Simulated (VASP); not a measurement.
# Mg2B6Pt (R-3m) in VASP: single point with PBE

Aim: the single point of Mg2B6Pt with PBE.

Everything below comes from runs of VASP 6.6.1. Logs are shortened: lines on timing, memory, paths and dates and some standing lists are left out, and cuts for length are marked.

## (1) The cell of the first run

Symmetry: R-3m, No. 166, trigonal system. Conventional cell: a = 6.066 Å, b = 6.066 Å, c = 7.617 Å, α = 90.00°, β = 90.00°, γ = 120.00°. Within 2.6 Å of Mg (site symmetry 3m) lie 6 B at 1.99 Å and 1 Pt at 2.39 Å. B (site symmetry 2) has 5 B at 1.88 to 2.54 Å and 2 Mg at 1.99 Å and 1 Pt at 2.09 Å within 2.6 Å. Within 2.8 Å of Pt (site symmetry -3m) lie 6 B at 2.09 Å and 2 Mg at 2.39 Å.

The cell was generated, and may not be a known phase.

## (2) Single point, PBE

File INCAR:

```
SYSTEM = Mg2B6Pt
PREC     = Accurate       ! precision mode
ENCUT    = 840            ! plane-wave cutoff, eV
EDIFF    = 1E-6           ! SCF threshold, eV
ISMEAR   = 0              ! smearing method
SIGMA    = 0.1            ! smearing width, eV
LREAL    = .FALSE.        ! projectors in reciprocal space
LASPH    = .TRUE.         ! aspherical terms in the spheres
NELM     = 120            ! most SCF steps
ALGO     = Normal         ! electronic algorithm
ISIF     = 2              ! what is computed and relaxed
LWAVE    = .FALSE.        ! write WAVECAR
LCHARG   = .FALSE.        ! write CHGCAR
GGA      = PE             ! functional
NBANDS   = 38             ! bands
GGA_COMPAT= .FALSE.
```

File KPOINTS:

```
regular mesh
0
G
  6 6 6
  0 0 0
```

File POSCAR:

```
Mg2B6Pt
1.0
    3.0330777900      1.7511482800      2.5388948200
   -3.0330777900      1.7511482800      2.5388948200
    0.0000000000     -3.5022965600      2.5388948200
Mg B Pt
2 6 1
Direct
    0.1855601300      0.1855601300      0.1855601300
    0.8144398700      0.8144398700      0.8144398700
    0.1552403900      0.8447596100      0.5000000000
    0.5000000000      0.1552403900      0.8447596100
    0.8447596100      0.5000000000      0.1552403900
    0.8447596100      0.1552403900      0.5000000000
    0.5000000000      0.8447596100      0.1552403900
    0.1552403900      0.5000000000      0.8447596100
    0.5000000000      0.5000000000      0.5000000000
```

Potentials or basis: VASP PAW PBE potentials, release 64 (Mg_sv, B, Pt_sv_GW).

Started as:

```
$ cat potpaw_PBE.64/Mg_sv/POTCAR potpaw_PBE.64/B/POTCAR potpaw_PBE.64/Pt_sv_GW/POTCAR > POTCAR
$ mpirun -np 1 vasp_std > vasp.out
```

OUTCAR:

```text
SYSTEM = Mg2B6Pt
   PREC = Accurate
   ENCUT = 840
   EDIFF = 1E-6
   ISMEAR = 0
   LREAL = .FALSE.
   LASPH = .TRUE.
   NELM = 120
   ISIF = 2
   GGA = PE

 ion  position               nearest neighbor table
   1  0.186  0.186  0.186-   5 1.99   7 1.99   4 1.99   8 1.99   3 1.99   6 1.99   9 2.39
   2  0.814  0.814  0.814-   4 1.99   8 1.99   7 1.99   5 1.99   3 1.99   6 1.99   9 2.39
   3  0.155  0.845  0.500-   6 1.88   2 1.99   1 1.99   9 2.09   8 2.09   7 2.09
   4  0.500  0.155  0.845-   7 1.88   2 1.99   1 1.99   8 2.09   6 2.09   9 2.09
   5  0.845  0.500  0.155-   8 1.88   1 1.99   2 1.99   7 2.09   6 2.09   9 2.09
   6  0.845  0.155  0.500-   3 1.88   2 1.99   1 1.99   9 2.09   5 2.09   4 2.09
   7  0.500  0.845  0.155-   4 1.88   1 1.99   2 1.99   5 2.09   3 2.09   9 2.09
   8  0.155  0.500  0.845-   5 1.88   2 1.99   1 1.99   4 2.09   3 2.09   9 2.09
   9  0.500  0.500  0.500-   3 2.09   6 2.09   5 2.09   4 2.09   7 2.09   8 2.09   1 2.39   2 2.39

  LATTYP: Found a trigonal (rhomboedric) cell.
 ALAT       =     4.3257448013
 COS(alpha) =     0.0167243045

  Lattice vectors:

 A1 = (   3.0330777900,   1.7511482800,   2.5388948200)
 A2 = (  -3.0330777900,   1.7511482800,   2.5388948200)
 A3 = (   0.0000000000,  -3.5022965600,   2.5388948200)

Analysis of symmetry for initial positions (statically):
=====================================================================
 Subroutine PRICEL returns:
 Original cell was already a primitive cell.

 Routine SETGRP: Setting up the symmetry group for a
 trigonal (rhombohedral) supercell.

 Subroutine GETGRP returns: Found 12 space group operations
 (whereof 12 operations were pure point group operations)
 out of a pool of 12 trial point group operations.

The static configuration has the point symmetry D_3d.

Analysis of symmetry for dynamics (positions and initial velocities):
=====================================================================
 Subroutine PRICEL returns:
 Original cell was already a primitive cell.

 Routine SETGRP: Setting up the symmetry group for a
 trigonal (rhombohedral) supercell.

 Subroutine GETGRP returns: Found 12 space group operations
 (whereof 12 operations were pure point group operations)
 out of a pool of 12 trial point group operations.

The dynamic configuration has the point symmetry D_3d.

 Subroutine INISYM returns: Found 12 space group operations
 (whereof 12 operations are pure point group operations),
 and found     1 'primitive' translations

----------------------------------------------------------------------------------------

                                     Primitive cell

  volume of cell :      80.9100

  direct lattice vectors                    reciprocal lattice vectors
     3.033077790  1.751148280  2.538894820     0.164849053  0.095175645  0.131290722
    -3.033077790  1.751148280  2.538894820    -0.164849053  0.095175645  0.131290722
     0.000000000 -3.502296560  2.538894820     0.000000000 -0.190351290  0.131290722

  length of vectors
     4.325744801  4.325744801  4.325744803     0.231237685  0.231237685  0.231237685

  position of ions in fractional coordinates (direct lattice)
     0.185560130  0.185560130  0.185560130
     0.814439870  0.814439870  0.814439870
     0.155240390  0.844759610  0.500000000
     0.500000000  0.155240390  0.844759610
     0.844759610  0.500000000  0.155240390
     0.844759610  0.155240390  0.500000000
     0.500000000  0.844759610  0.155240390
     0.155240390  0.500000000  0.844759610
     0.500000000  0.500000000  0.500000000

  ion indices of the primitive-cell ions
   primitive index   ion index
                 1           1
                 2           2
                 3           3
                 4           4
                 5           5
                 6           6
                 7           7
                 8           8
                 9           9

----------------------------------------------------------------------------------------

 KPOINTS: regular mesh

Automatic generation of k-mesh.
 Grid dimensions read from file:
 generate k-points for:    6    6    6

 Generating k-lattice:

  Cartesian coordinates                     Fractional coordinates (reciprocal lattice)
     0.027474842  0.015862607  0.021881787     0.166666667  0.000000000  0.000000000
    -0.027474842  0.015862607  0.021881787     0.000000000  0.166666667  0.000000000
     0.000000000 -0.031725215  0.021881787     0.000000000  0.000000000  0.166666667

  Length of vectors
     0.038539614  0.038539614  0.038539614

  Shift w.r.t. Gamma in fractional coordinates (k-lattice)
     0.000000000  0.000000000  0.000000000

 Subroutine IBZKPT returns following result:
 ===========================================

 Found     32 irreducible k-points:

 Following reciprocal coordinates:
            Coordinates               Weight
  0.000000  0.000000  0.000000      1.000000
  0.166667 -0.000000  0.000000      6.000000
  0.333333 -0.000000  0.000000      6.000000
  0.500000 -0.000000  0.000000      3.000000
  0.166667  0.166667  0.000000      6.000000
  0.333333  0.166667  0.000000     12.000000
[... 16 lines left out ...]
  0.500000  0.500000  0.166667      6.000000
 -0.333333  0.500000  0.166667     12.000000
 [... further k-points ...]
   k-points           NKPTS =     32   k-points in BZ     NKDIM =     32   number of bands    NBANDS=     38
   number of dos      NEDOS =    301   number of ions     NIONS =      9
   total plane-waves  NPLWV =  74088
   dimension x,y,z NGX =    42 NGY =   42 NGZ =   42
   dimension x,y,z NGXF=    84 NGYF=   84 NGZF=   84
   ions per type =               2   6   1
   NGX,Y,Z   is equivalent  to a cutoff of  16.14, 16.14, 16.14 a.u.
   NGXF,Y,Z  is equivalent  to a cutoff of  32.28, 32.28, 32.28 a.u.
 SYSTEM =  Mg2B6Pt
   PREC   = accura    normal or accurate (medium, high low for compatibility)
   ISTART =      0    job   : 0-new  1-cont  2-samecut
   ICHARG =      2    charge: 1-file 2-atom 10-const
   ISPIN  =      1    spin polarized calculation?
   LNONCOLLINEAR =      F non collinear calculations
   LSORBIT =      F    spin-orbit coupling
   LASPH  =      T    aspherical Exc in radial PAW
   ENCUT  =  840.0 eV  61.74 Ry    7.86 a.u.  10.22 10.22 10.22*2*pi/ulx,y,z
   NELM   =    120;   NELMIN=  2; NELMDL= -5     # of ELM steps
   EDIFF  = 0.1E-05   stopping-criterion for ELM
   LREAL  =      F    real-space projection
   EDIFFG = 0.1E-04   stopping-criterion for IOM
   NSW    =      0    number of steps for IOM
   IBRION =     -1    ionic relax: 0-MD 1-quasi-New 2-CG
   NFREE  =      0    steps in history (QN), initial steepest desc. (CG)
   ISIF   =      2    stress and relaxation
   ISYM   =      2    0-nonsym 1-usesym 2-fastsym
   POTIM  = 0.5000    time-step for ionic-motion
   TEBEG  =    0.0;   TEEND  =   0.0 temperature during run
   PSTRESS=    0.0 pullay stress
   NELECT =      56.0000    total number of electrons
   NUPDOWN=      -1.0000    fix difference up-down
   EMIN   =  10.00;   EMAX   =-10.00  energy-range for DOS
   EFERMI =   0.00;   METHOD = LEGACY
   ISMEAR =     0;   SIGMA  =   0.10  broadening in eV -4-tet -1-fermi 0-gaus
   EFERMI_NEDOS =   21; number of points for ismear=-14 and -15
   IALGO  =     38    algorithm
   IMIX   =      4    mixing-type and parameters
     AMIX     =   0.40;   BMIX     =  1.00
     AMIX_MAG =   1.60;   BMIX_MAG =  1.00
  volume/ion in A,a.u.               =       8.99        60.67
  Fermi-wavevector in a.u.,A,eV,Ry     =   1.448116  2.736543 28.531962  2.097040
  Thomas-Fermi vector in A             =   2.565994
   LORBIT       =      0    0 simple, 1 ext, 2 COOP (PROOUT), +10 PAW based schemes
   GGA     = PE    functional components
   LHFCALC =     F    Hartree Fock is set to
   AEXX    =    0.0000 exact exchange contribution
   IVDW    =     0    specifies the selected vdW correction
   LEPSILON=     F    determine dielectric tensor
   LRPA    =     F    only Hartree local field effects (RPA)
 non-spin polarized calculation
 Gauss-broadening in eV      SIGMA  =   0.10
  energy-cutoff  :      840.00
  volume of cell :       80.91
 maximum number of plane-waves:      4518
 NGX is ok and might be reduce to    42

 number of electron      55.9999984 magnetization

 Free energy of the ion-electron system (eV)
  ---------------------------------------------------
  ext. energy  EPLUGINS =         0.00000000
  ---------------------------------------------------
  free energy    TOTEN  =       -35.79012771 eV

  energy without entropy =      -35.78274584  energy(sigma->0) =      -35.78643678

 E-fermi :   7.8400     XC(G=0): -12.1398

 val. band max:        7.8192759532   @ k =   0.5000   0.5000   0.3333
 cond. band min:       7.9029054762   @ k =  -0.3333  -0.3333   0.1667
 fundamental gap:      0.0836295230
 Fermi energy:         7.8399966403

 k-point     1 :       0.0000    0.0000    0.0000
  band No.  band energies     occupation
      1     -91.9042      2.00000
      2     -66.9706      2.00000
      3     -66.9674      2.00000
      4     -46.2981      2.00000
      5     -46.2981      2.00000
      6     -45.9171      2.00000
[... 30 lines left out ...]
     37      14.2169      0.00000
     38      14.2169      0.00000

 k-point     2 :       0.1667   -0.0000    0.0000
  band No.  band energies     occupation
      1     -91.9042      2.00000
      2     -66.9706      2.00000
      3     -66.9674      2.00000
      4     -46.2983      2.00000
      5     -46.2981      2.00000
      6     -45.9172      2.00000
[... 30 lines left out ...]
     37      13.6207      0.00000
     38      13.8460      0.00000
[... 859 lines left out ...]
     37      13.9145      0.00000
     38      13.9165      0.00000

 k-point    24 :      -0.3333    0.5000    0.1667
  band No.  band energies     occupation
      1     -91.9042      2.00000
      2     -66.9704      2.00000
      3     -66.9676      2.00000
      4     -46.2989      2.00000
      5     -46.2984      2.00000
      6     -45.9177      2.00000
[... 30 lines left out ...]
     37      13.8260      0.00000
     38      14.1562      0.00000

 [... further k-points ...]

------------------------ aborting loop because EDIFF is reached ----------------------------------------

  FORCE on cell =-STRESS in cart. coord.  units (eV):
  Direction    XX          YY          ZZ          XY          YZ          ZX
  --------------------------------------------------------------------------------------
  -------------------------------------------------------------------------------------
  Total       25.6865403     25.6865404     20.0920679      0.0000000     -0.0000000     -0.0000000
  in kB      508.6438124    508.6438132    397.8623005      0.0000000     -0.0000000     -0.0000000
  external PRESSURE =     471.7166420 kB  Pullay stress =       0.0000000 kB

 VOLUME and BASIS-vectors are now :
 -----------------------------------------------------------------------------
  energy-cutoff  :      840.00
  volume of cell :       80.91
      direct lattice vectors                 reciprocal lattice vectors
     3.033077790  1.751148280  2.538894820     0.164849053  0.095175645  0.131290722
    -3.033077790  1.751148280  2.538894820    -0.164849053  0.095175645  0.131290722
     0.000000000 -3.502296560  2.538894820     0.000000000 -0.190351290  0.131290722

 POSITION                                       TOTAL-FORCE (eV/Angst)
 -----------------------------------------------------------------------------------
      0.00000      0.00000      1.41335         0.000000     -0.000000      0.102176
      0.00000      0.00000      6.20333         0.000000     -0.000000     -0.102176
     -2.09137      0.00000      3.80834         0.476941     -0.000000      0.000000
      1.04568     -1.81118      3.80834        -0.238471      0.413043     -0.000000
      1.04568      1.81118      3.80834        -0.238471     -0.413043     -0.000000
      2.09137      0.00000      3.80834        -0.476941     -0.000000     -0.000000
     -1.04568      1.81118      3.80834         0.238471     -0.413043     -0.000000
     -1.04568     -1.81118      3.80834         0.238471      0.413043     -0.000000
      0.00000      0.00000      3.80834         0.000000     -0.000000      0.000000
 -----------------------------------------------------------------------------------
    total drift:                               -0.000000     -0.000000      0.000000

  FREE ENERGIE OF THE ION-ELECTRON SYSTEM (eV)
  ---------------------------------------------------
  free  energy   TOTEN  =       -35.7901277135 eV

  energy  without entropy=      -35.7827458434  energy(sigma->0) =      -35.78643678
```

It took 3.8 min on 1 thread of Intel Xeon Platinum 8488C (Sapphire Rapids), shared host; peak memory 0.38 GiB.

What came out:

| Item | Value |
| --- | --- |
| Free energy | -35.7901 eV |
| Pressure | 47.2 GPa |
| Largest force | 0.477 eV/Å |
| Band gap on the k mesh | zero (bands 28 and 29 overlap by 2.82 eV) |

Forces on the atoms (eV/Å):
```
Mg   0.000  0.000  0.102
Mg   0.000  0.000 -0.102
B    0.477  0.000  0.000
B   -0.238  0.413  0.000
B   -0.238 -0.413  0.000
B   -0.477  0.000  0.000
B    0.238 -0.413  0.000
B    0.238  0.413  0.000
Pt   0.000  0.000  0.000
```

Stress tensor (GPa, compression positive):
```
50.86  0.00  0.00
 0.00 50.86  0.00
 0.00  0.00 39.79
```

Levels at points of the mesh, in eV from the Fermi level:
```
           k point  band 24  band 25  band 26  band 27  band 28  band 29  band 30  band 31  band 32  band 33
(0.00, 0.00, 0.00)    -4.33    -1.47    -1.47    -0.06    -0.06     0.45     1.42     1.42     1.43     1.43
(0.50, 0.00, 0.00)    -2.97    -2.72    -2.47    -2.39    -0.74     0.71     1.70     2.07     2.23     2.39
(0.50, 0.50, 0.00)    -3.82    -3.22    -3.10    -1.29    -0.61     0.88     1.35     1.37     3.20     4.41
(0.50, 0.50, 0.50)    -4.34    -4.33     0.45     0.45     2.21     2.21     2.75     3.48     3.48     3.63
```

Caveat: the stress differs along the axes, from 40 to 51 GPa; spin-orbit coupling is left out, which moves the levels of the heavy elements.

The gap in the log of VASP goes by the Fermi energy; the results here count the filled bands.